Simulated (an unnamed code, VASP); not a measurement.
## Two plane-wave programs on BaTiO3

```xyz
5
Lattice="2.8277 1.6326 2.3177 -2.8277 1.6326 2.3177 0.0000 -3.2651 2.3177" Properties=species:S:1:pos:R:3 pbc="T T T"
Ba    0.0000    0.0000    0.0000
Ti    0.0000    0.0000    3.5739
O     0.0000   -1.5996    4.5536
O    -1.3853    0.7998    4.5536
O     1.3853    0.7998    4.5536
```

Alike in both runs: task single point; functional r2SCAN; k mesh 6 × 6 × 6; occupations gaussian, width 0.29 eV; no spin polarisation.

|  | VASP | unnamed code |
| --- | --- | --- |
| version | VASP 6.6.1 | unnamed code |
| potentials or method | VASP PAW PBE potentials, release 64 (Ba_sv, Ti_sv, O) | scalar-relativistic, plane waves, PAW |
| plane-wave cutoff (eV) | 520 | 500 |
| valence electrons in the cell | 40 | 40 |

```csv
,VASP,unnamed code,unnamed code less VASP
gap on the k mesh at the Fermi level (eV),2.75,2.77,+0.023
least direct gap on the mesh (eV),3.14,3.13,-0.018
pressure (GPa),3.9,1.9,-2.01
"traceless stress, the component that is largest in VASP (GPa)",-0.18,-0.11,+0.077
rms of the force components (eV/Å),0.095,0.053,-0.0420
```

VASP's potentials were made for PBE, not for r2SCAN. Atom by atom the forces differ by 0.061 eV/Å (rms over components). The functional is the same, so the differences come from potentials, cutoffs and numerics.

Neither program's run includes spin-orbit coupling.

Time and hardware:

|  | VASP | unnamed code |
| --- | --- | --- |
| wall time | not given | 16 s |
| run on | 1 core | 1 thread |
| processor | Intel Xeon Platinum 8259CL (Skylake/Cascade Lake) | Intel Xeon Platinum 8259CL (Skylake/Cascade Lake) |
| launch command | `mpirun -np 1 vasp_std > vasp.out` | `dft run input.yaml --threads 1 --pin off --max-ram 2560MiB --backend cpu --events-out ev --progress --plain --runs-dir out` |

Each time is that of a single run on a host shared with other jobs, which can slow it. A time includes anything else that the run computed. The unnamed code was a development build. These times show the scale of the cost.
